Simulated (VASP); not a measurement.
**SiRu: single point with LDA**

Crystal: SiRu.

```xyz
2
Lattice="2.9733 0.0000 0.0000 0.0000 2.9733 0.0000 0.0000 0.0000 2.9733" Properties=species:S:1:pos:R:3 pbc="T T T"
Ru    0.0000    0.0000    0.0000
Si    1.4867    1.4867    1.4867
```

This cell differs from its parent crystal: volume scaled by 1.06.

| Item | Value |
| --- | --- |
| Program | VASP 6.6.1 |
| Task | single point |
| Functional | LDA |
| Potentials or basis | VASP PAW LDA potentials, release 64 (Ru_pv, Si) |
| Cutoff | 500 eV |
| k mesh | 9 × 9 × 9 |
| Occupations | fermi-dirac, width 0.05 eV |
| Spin | no spin polarisation |

The pressure is -19.0 GPa. The band gap on the k mesh is zero (band 9 reaches 12.54 eV, above the bottom of band 10 at 12.29 eV).

Levels at points of the mesh, in eV from the Fermi level:
```tsv
k point	band 6	band 7	band 8	band 9	band 10	band 11	band 12	band 13
(0.00, 0.00, 0.00)	-4.80	-0.89	-0.89	-0.89	2.44	2.44	2.44	9.22
```

Wall time 15 s on 1 thread of AMD EPYC 7R43 64-Core Processor (Zen 3), with other jobs on the host, peak memory 0.1 GiB.
